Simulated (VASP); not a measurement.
# Ta3N5 (Cmcm) in VASP: electric field gradients with r2SCAN

Aim: the electric field gradients of Ta3N5 with r2SCAN.

All numbers are computed with VASP 6.6.1; they aren't measurements. Logs are shortened: lines on timing, memory, paths and dates and some standing lists are left out, and cuts for length are marked.

**1. The cell of the first run**

Symmetry: Cmcm, No. 63, orthorhombic system. The conventional cell has a = 3.886 Å, b = 10.212 Å, c = 10.262 Å, α = 90.00°, β = 90.00°, γ = 90.00°. Ta (site symmetry m2m) has 6 N at 2.04 to 2.14 Å within 2.7 Å. Within 2.6 Å of Ta (site symmetry m) lie 6 N at 1.95 to 2.26 Å. Within 2.7 Å of N (site symmetry m2m) lie 4 Ta at 2.05 to 2.22 Å and 4 N at 2.70 Å. Within 2.8 Å of N (site symmetry m) lie 3 Ta at 1.95 to 2.05 Å and 3 N at 2.64 to 2.72 Å. Within 2.8 Å of N (site symmetry m) lie 4 Ta at 2.03 to 2.26 Å and 5 N at 2.70 to 2.74 Å.

**2. Electric field gradients, r2SCAN**

The input, POSCAR:

```
Ta3N5
1.0
    1.9431000000     -5.1059000000      0.0000000000
    1.9431000000      5.1059000000      0.0000000000
    0.0000000000      0.0000000000     10.2624000000
Ta N
6 10
Direct
    0.8016666560      0.1983333440      0.7500000000
    0.1983333440      0.8016666560      0.2500000000
    0.8662592715      0.1337407285      0.0596729627
    0.1337407285      0.8662592715      0.5596729627
    0.1337407285      0.8662592715      0.9403270373
    0.8662592715      0.1337407285      0.4403270373
    0.2363285841      0.7636714159      0.7500000000
    0.7636714159      0.2363285841      0.2500000000
    0.9530199981      0.0469800019      0.6200413422
    0.0469800019      0.9530199981      0.1200413422
    0.0469800019      0.9530199981      0.3799586578
    0.9530199981      0.0469800019      0.8799586578
    0.6905137286      0.3094862714      0.5733712427
    0.3094862714      0.6905137286      0.0733712427
    0.3094862714      0.6905137286      0.4266287573
    0.6905137286      0.3094862714      0.9266287573
```

The input, INCAR.step1:

```
SYSTEM = Ta3N5
  PREC = Accurate
  ENCUT = 520
  ISMEAR = -1
  SIGMA = 0.02
  LREAL = Auto
  LASPH = .True.
  NELM = 60
  NBANDS = 72
  GGA = PE
  ALGO = Normal
  EDIFF = 1E-4
  LWAVE = .True.
  LCHARG = .False.
```

The input, INCAR.step2:

```
SYSTEM = Ta3N5
  PREC = Accurate
  ENCUT = 520
  EDIFF = 1E-8
  ISMEAR = -1
  SIGMA = 0.02
  LREAL = Auto
  LASPH = .True.
  NELM = 60
  ALGO = Normal
  ISIF = 2
  LWAVE = .False.
  LCHARG = .False.
  METAGGA = R2SCAN
  LMIXTAU = .True.
  LEFG = .True.
  NBANDS = 72
  ISTART = 1
```

The input, KPOINTS:

```
regular mesh
0
Gamma
  8 8 3
  0 0 0
```

Potentials or basis: VASP PAW PBE potentials, release 64 (Ta_pv, N).

Command:

```sh
> cat potpaw_PBE.64/Ta_pv/POTCAR potpaw_PBE.64/N/POTCAR > POTCAR
> cp INCAR.step1 INCAR
> mpirun -np 1 vasp_std > vasp.out
> cp INCAR.step2 INCAR
> mpirun -np 1 vasp_std > vasp.out
```

OUTCAR:

```text
SYSTEM = Ta3N5
   PREC = Accurate
   ENCUT = 520
   EDIFF = 1E-8
   ISMEAR = -1
   LREAL = Auto
   LASPH = .True.
   NELM = 60
   ISIF = 2
   METAGGA = R2SCAN
   ISTART = 1

 ion  position               nearest neighbor table
   1  0.802  0.198  0.750-   9 2.04  12 2.04   7 2.05   7 2.05  16 2.14  13 2.14   4 3.25   4 3.25
                             5 3.25   5 3.25   6 3.25   3 3.25
   2  0.198  0.802  0.250-  10 2.04  11 2.04   8 2.05   8 2.05  15 2.14  14 2.14   3 3.25   3 3.25
                             6 3.25   6 3.25   5 3.25   4 3.25
   3  0.866  0.134  0.060-  10 1.95  14 2.03  14 2.03  12 2.05   8 2.22  16 2.26   5 2.99   2 3.25
                             2 3.25   1 3.25   5 3.30   5 3.30
   4  0.134  0.866  0.560-   9 1.95  13 2.03  13 2.03  11 2.05   7 2.22  15 2.26   6 2.99   1 3.25
                             1 3.25   2 3.25   6 3.30   6 3.30
   5  0.134  0.866  0.940-  12 1.95  16 2.03  16 2.03  10 2.05   7 2.22  14 2.26   3 2.99   1 3.25
                             1 3.25   2 3.25   3 3.30   3 3.30
   6  0.866  0.134  0.440-  11 1.95  15 2.03  15 2.03   9 2.05   8 2.22  13 2.26   4 2.99   2 3.25
                             2 3.25   1 3.25   4 3.30   4 3.30
   7  0.236  0.764  0.750-   1 2.05   1 2.05   5 2.22   4 2.22
   8  0.764  0.236  0.250-   2 2.05   2 2.05   6 2.22   3 2.22
   9  0.953  0.047  0.620-   4 1.95   1 2.04   6 2.05
  10  0.047  0.953  0.120-   3 1.95   2 2.04   5 2.05
  11  0.047  0.953  0.380-   6 1.95   2 2.04   4 2.05
  12  0.953  0.047  0.880-   5 1.95   1 2.04   3 2.05
  13  0.691  0.309  0.573-   4 2.03   4 2.03   1 2.14   6 2.26
  14  0.309  0.691  0.073-   3 2.03   3 2.03   2 2.14   5 2.26
  15  0.309  0.691  0.427-   6 2.03   6 2.03   2 2.14   4 2.26
  16  0.691  0.309  0.927-   5 2.03   5 2.03   1 2.14   3 2.26

  LATTYP: Found a base centered orthorhombic cell.
 ALAT       =     3.8862000000
 B/A-ratio  =     2.6277083012
 C/A-ratio  =     2.6407287324

  Lattice vectors:

 A1 = (   1.9431000000,  -5.1059000000,   0.0000000000)
 A2 = (   1.9431000000,   5.1059000000,   0.0000000000)
 A3 = (   0.0000000000,   0.0000000000,  10.2624000000)

Analysis of symmetry for initial positions (statically):
=====================================================================
 Subroutine PRICEL returns:
 Original cell was already a primitive cell.

 Routine SETGRP: Setting up the symmetry group for a
 base centered orthorhombic supercell.

 Subroutine GETGRP returns: Found  8 space group operations
 (whereof  4 operations were pure point group operations)
 out of a pool of  8 trial point group operations.

The static configuration has the point symmetry C_2h.
 The point group associated with its full space group is D_2h.

Analysis of symmetry for dynamics (positions and initial velocities):
=====================================================================
 Subroutine PRICEL returns:
 Original cell was already a primitive cell.

 Routine SETGRP: Setting up the symmetry group for a
 base centered orthorhombic supercell.

 Subroutine GETGRP returns: Found  8 space group operations
 (whereof  4 operations were pure point group operations)
 out of a pool of  8 trial point group operations.

The dynamic configuration has the point symmetry C_2h.
 The point group associated with its full space group is D_2h.

 Subroutine INISYM returns: Found  8 space group operations
 (whereof  4 operations are pure point group operations),
 and found     1 'primitive' translations

----------------------------------------------------------------------------------------

                                     Primitive cell

  volume of cell :     203.6322

  direct lattice vectors                    reciprocal lattice vectors
     1.943100000 -5.105900000  0.000000000     0.257320776 -0.097925929  0.000000000
     1.943100000  5.105900000  0.000000000     0.257320776  0.097925929  0.000000000
     0.000000000  0.000000000 10.262400000     0.000000000  0.000000000  0.097443093

  length of vectors
     5.463135768  5.463135768 10.262400000     0.275324298  0.275324298  0.097443093

  position of ions in fractional coordinates (direct lattice)
     0.801666656  0.198333344  0.750000000
     0.198333344  0.801666656  0.250000000
     0.866259271  0.133740729  0.059672963
     0.133740729  0.866259271  0.559672963
     0.133740729  0.866259271  0.940327037
[... 86 lines left out ...]
   total plane-waves  NPLWV = 141120
   dimension x,y,z NGX =    42 NGY =   42 NGZ =   80
   dimension x,y,z NGXF=    84 NGYF=   84 NGZF=  160
   ions per type =               6  10
   NGX,Y,Z   is equivalent  to a cutoff of  12.78, 12.78, 12.96 a.u.
   NGXF,Y,Z  is equivalent  to a cutoff of  25.56, 25.56, 25.92 a.u.
 SYSTEM =  Ta3N5
   PREC   = accura    normal or accurate (medium, high low for compatibility)
   ISTART =      1    job   : 0-new  1-cont  2-samecut
   ICHARG =      0    charge: 1-file 2-atom 10-const
   ISPIN  =      1    spin polarized calculation?
   LNONCOLLINEAR =      F non collinear calculations
   LSORBIT =      F    spin-orbit coupling
   LASPH  =      T    aspherical Exc in radial PAW
   ENCUT  =  520.0 eV  38.22 Ry    6.18 a.u.  10.16 10.16 19.08*2*pi/ulx,y,z
   NELM   =     60;   NELMIN=  2; NELMDL=  0     # of ELM steps
   EDIFF  = 0.1E-07   stopping-criterion for ELM
   LREAL  =      T    real-space projection
   EDIFFG = 0.1E-06   stopping-criterion for IOM
   NSW    =      0    number of steps for IOM
   IBRION =     -1    ionic relax: 0-MD 1-quasi-New 2-CG
   NFREE  =      0    steps in history (QN), initial steepest desc. (CG)
   ISIF   =      2    stress and relaxation
   ISYM   =      2    0-nonsym 1-usesym 2-fastsym
   POTIM  = 0.5000    time-step for ionic-motion
   TEBEG  =    0.0;   TEEND  =   0.0 temperature during run
   PSTRESS=    0.0 pullay stress
   NELECT =     116.0000    total number of electrons
   NUPDOWN=      -1.0000    fix difference up-down
   EMIN   =  10.00;   EMAX   =-10.00  energy-range for DOS
   EFERMI =   0.00;   METHOD = LEGACY
   ISMEAR =    -1;   SIGMA  =   0.02  broadening in eV -4-tet -1-fermi 0-gaus
   EFERMI_NEDOS =   21; number of points for ismear=-14 and -15
   IALGO  =     38    algorithm
   IMIX   =      4    mixing-type and parameters
     AMIX     =   0.40;   BMIX     =  1.00
     AMIX_MAG =   1.60;   BMIX_MAG =  1.00
  volume/ion in A,a.u.               =      12.73        85.89
  Fermi-wavevector in a.u.,A,eV,Ry     =   1.357101  2.564548 25.058148  1.841722
  Thomas-Fermi vector in A             =   2.484048
   LORBIT       =      0    0 simple, 1 ext, 2 COOP (PROOUT), +10 PAW based schemes
   METAGGA = R2SCAN    functional components
   LHFCALC =     F    Hartree Fock is set to
   AEXX    =    0.0000 exact exchange contribution
   IVDW    =     0    specifies the selected vdW correction
   LEPSILON=     F    determine dielectric tensor
   LRPA    =     F    only Hartree local field effects (RPA)
 non-spin polarized calculation
  energy-cutoff  :      520.00
  volume of cell :      203.63
 maximum number of plane-waves:      5496
 NGX is ok and might be reduce to    42
   NGX = 21   NGY = 21   NGZ = 39

 number of electron     115.9999991 magnetization

 Free energy of the ion-electron system (eV)
  ---------------------------------------------------
  ext. energy  EPLUGINS =         0.00000000
  ---------------------------------------------------
  free energy    TOTEN  =      -403.40159779 eV

  energy without entropy =     -403.40159779  energy(sigma->0) =     -403.40159779

 E-fermi :   4.1726     XC(G=0): -12.0175

 val. band max:        3.7414395563   @ k =   0.1250   0.1250   0.0000
 cond. band min:       5.2896418074   @ k =   0.5000   0.5000   0.0000
 fundamental gap:      1.5482022511
 Fermi energy:         4.1725983125

 k-point     1 :       0.0000    0.0000    0.0000
  band No.  band energies     occupation
      1     -32.3809      2.00000
      2     -32.3564      2.00000
      3     -32.3305      2.00000
      4     -32.2102      2.00000
      5     -32.2035      2.00000
      6     -32.2015      2.00000
[... 1741 lines left out ...]
     69       7.7921      0.00000
     70       7.8345      0.00000

 [... further k-points ...]

 [bands above 70 left out]

------------------------ aborting loop because EDIFF is reached ----------------------------------------

  FORCE on cell =-STRESS in cart. coord.  units (eV):
  Direction    XX          YY          ZZ          XY          YZ          ZX
  --------------------------------------------------------------------------------------
  -------------------------------------------------------------------------------------
  Total        2.4721598      3.0227894      2.6828336      0.0000000      0.0000000      0.0000000
  in kB       19.4509464     23.7832984     21.1085269      0.0000000      0.0000000      0.0000000
  external PRESSURE =      21.4475906 kB  Pullay stress =       0.0000000 kB

 VOLUME and BASIS-vectors are now :
 -----------------------------------------------------------------------------
  energy-cutoff  :      520.00
  volume of cell :      203.63
      direct lattice vectors                 reciprocal lattice vectors
     1.943100000 -5.105900000  0.000000000     0.257320776 -0.097925929  0.000000000
     1.943100000  5.105900000  0.000000000     0.257320776  0.097925929  0.000000000
     0.000000000  0.000000000 10.262400000     0.000000000  0.000000000  0.097443093

 POSITION                                       TOTAL-FORCE (eV/Angst)
 -----------------------------------------------------------------------------------
      1.94310     -3.08056      7.69680         0.000000     -0.093321     -0.000000
      1.94310      3.08056      2.56560         0.000000      0.093321     -0.000000
      1.94310     -3.74017      0.61239         0.000000     -0.115870      0.017940
      1.94310      3.74017      5.74359         0.000000      0.115870      0.017940
      1.94310      3.74017      9.65001         0.000000      0.115870     -0.017940
      1.94310     -3.74017      4.51881         0.000000     -0.115870     -0.017940
[... 8 lines left out ...]
      1.94310      1.94549      4.37823         0.000000      0.079097     -0.022576
      1.94310     -1.94549      9.50943         0.000000     -0.079097     -0.022576
 -----------------------------------------------------------------------------------
    total drift:                                0.000000      0.000000      0.000000

  FREE ENERGIE OF THE ION-ELECTRON SYSTEM (eV)
  ---------------------------------------------------
  free  energy   TOTEN  =      -403.4015977934 eV

  energy  without entropy=     -403.4015977934  energy(sigma->0) =     -403.40159779

 Electric field gradients (V/A^2)
---------------------------------------------------------------------
 ion       V_xx      V_yy      V_zz      V_xy      V_xz      V_yz
---------------------------------------------------------------------
   1      39.562    55.169   -94.731     0.000    -0.000     0.000
   2      39.562    55.169   -94.731    -0.000     0.000    -0.000
   3     -82.375   -12.203    94.577     0.000    -0.000     0.264
   4     -82.375   -12.203    94.577    -0.000     0.000    -0.264
   5     -82.375   -12.203    94.577    -0.000    -0.000     0.264
   6     -82.375   -12.203    94.577     0.000    -0.000    -0.264
[... 8 lines left out ...]
  15      -5.403     3.577     1.826    -0.000     0.000     5.014
  16      -5.403     3.577     1.826    -0.000     0.000    -5.014
---------------------------------------------------------------------

 Electric field gradients after diagonalization (V/A^2)
 (convention: |V_zz| > |V_xx| > |V_yy|)
----------------------------------------------------------------------
 ion       V_xx      V_yy      V_zz     asymmetry (V_yy - V_xx)/ V_zz
----------------------------------------------------------------------
   1      55.169    39.562   -94.731       0.165
   2      55.169    39.562   -94.731       0.165
   3     -82.375   -12.203    94.578       0.742
   4     -82.375   -12.203    94.578       0.742
   5     -82.375   -12.203    94.578       0.742
   6     -82.375   -12.203    94.578       0.742
[... 8 lines left out ...]
  15      -5.403    -2.388     7.791       0.387
  16      -5.403    -2.388     7.791       0.387
----------------------------------------------------------------------

           NMR quadrupolar parameters

 Cq : quadrupolar parameter    Cq=e*Q*V_zz/h
 eta: asymmetry parameters     (V_yy - V_xx)/ V_zz
 Q  : nuclear electric quadrupole moment in mb (millibarn)
----------------------------------------------------------------------
 ion       Cq(MHz)       eta       Q (mb)
----------------------------------------------------------------------
   1      -0.229       0.165       1.000
   2      -0.229       0.165       1.000
   3       0.229       0.742       1.000
   4       0.229       0.742       1.000
   5       0.229       0.742       1.000
   6       0.229       0.742       1.000
[... 8 lines left out ...]
  15       0.019       0.387       1.000
  16       0.019       0.387       1.000
----------------------------------------------------------------------
```

Wall time 2.7 h (1 thread of Oxide Virtual Turin-like, shared host); peak memory 0.61 GiB.

What came out:

```
Free energy                             : -403.4016 eV
Pressure                                : 2.1 GPa
Largest force                           : 0.152 eV/Å
Band gap on the k mesh                  : 1.55 eV (least direct gap 1.80 eV)
Largest electric field gradient by atom : Ta -94.7, +94.6 (each value once); N +7.6, -26.0, +7.8 (each value once) V/Å²
```

Forces on the atoms (eV/Å):
```
Ta   0.000 -0.093  0.000
Ta   0.000  0.093  0.000
Ta   0.000 -0.116  0.018
Ta   0.000  0.116  0.018
Ta   0.000  0.116 -0.018
Ta   0.000 -0.116 -0.018
N    0.000 -0.014  0.000
N    0.000  0.014  0.000
N    0.000  0.028 -0.150
N    0.000 -0.028 -0.150
N    0.000 -0.028  0.150
N    0.000  0.028  0.150
N    0.000 -0.079  0.023
N    0.000  0.079  0.023
N    0.000  0.079 -0.023
N    0.000 -0.079 -0.023
```

Stress tensor (GPa, compression positive):
```
1.95 0.00 0.00
0.00 2.38 0.00
0.00 0.00 2.11
```

Electric field gradients, principal values (V/Å²):
| atom | least | middle | greatest (by size) |
| --- | --- | --- | --- |
| 1 Ta | 39.562 | 55.169 | -94.731 |
| 2 Ta | 39.562 | 55.169 | -94.731 |
| 3 Ta | -12.203 | -82.375 | 94.578 |
| 4 Ta | -12.203 | -82.375 | 94.578 |
| 5 Ta | -12.203 | -82.375 | 94.578 |
| 6 Ta | -12.203 | -82.375 | 94.578 |
| 7 N | -2.763 | -4.851 | 7.614 |
| 8 N | -2.763 | -4.851 | 7.614 |
| 9 N | 1.103 | 24.888 | -25.992 |
| 10 N | 1.103 | 24.888 | -25.992 |
| 11 N | 1.103 | 24.888 | -25.992 |
| 12 N | 1.103 | 24.888 | -25.992 |
| 13 N | -2.388 | -5.403 | 7.791 |
| 14 N | -2.388 | -5.403 | 7.791 |
| 15 N | -2.388 | -5.403 | 7.791 |
| 16 N | -2.388 | -5.403 | 7.791 |

Caveat: without QUAD_EFG the Cq values of the log hold for a quadrupole moment of 1 mb, not for the nuclei; the PAW data sets were made with another functional, which shifts forces and pressure a little; spin-orbit coupling is left out, which moves the levels of the heavy elements. A k mesh can miss the band edges.
